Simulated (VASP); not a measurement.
# Al2O3: single point with LDA

Al2O3:

```
CELL_PARAMETERS angstrom
2.96283 0.00000 0.00000
-1.48142 2.56589 0.00000
0.00000 0.00000 7.35050
ATOMIC_POSITIONS crystal
Al 0.00000 0.00000 0.27432
Al 0.00000 0.00000 0.72568
O 0.33333 0.66667 0.19509
O 0.66667 0.33333 0.80491
O 0.00000 0.00000 0.50000
```

```yaml
Program: VASP 6.6.1
Task: single point
Functional: LDA
Potentials_or_basis: VASP PAW LDA potentials, release 64 (Al, O)
Cutoff: 520 eV
k_mesh: 12 × 12 × 4
Occupations: gaussian, width 0.01 eV
Spin: no spin polarisation
```

- Pressure: 1.0 GPa
- Largest force: 0.138 eV/Å
- Band gap on the k mesh: 2.49 eV

Forces on the atoms (eV/Å):
```
Al   0.000  0.000 -0.138
Al   0.000  0.000  0.138
O    0.000  0.000 -0.037
O    0.000  0.000  0.037
O    0.000  0.000  0.000
```

Stress tensor (GPa, compression positive):
```
0.68 0.00 0.00
0.00 0.68 0.00
0.00 0.00 1.59
```

Levels at points of the mesh, in eV from the valence-band top:
| k point | band 9 | band 10 | band 11 | band 12 | band 13 | band 14 | band 15 | band 16 |
| --- | --- | --- | --- | --- | --- | --- | --- | --- |
| (0.00, 0.00, 0.00) | -3.86 | -2.39 | 0.00 | 0.00 | 2.49 | 4.61 | 7.49 | 10.68 |
| (0.50, 0.00, 0.00) | -3.71 | -3.25 | -1.93 | -0.54 | 4.41 | 6.25 | 8.24 | 9.15 |
| (0.00, 0.00, 0.50) | -3.76 | -3.34 | 0.00 | 0.00 | 3.44 | 3.66 | 8.25 | 8.93 |
| (0.50, 0.00, 0.50) | -3.60 | -3.56 | -1.83 | -0.53 | 4.99 | 5.46 | 8.31 | 8.65 |

Run time: 99 s on 1 thread of Oxide Virtual Turin-like Processor, on a shared host, peak memory 0.16 GiB.

A k mesh can miss the band edges.
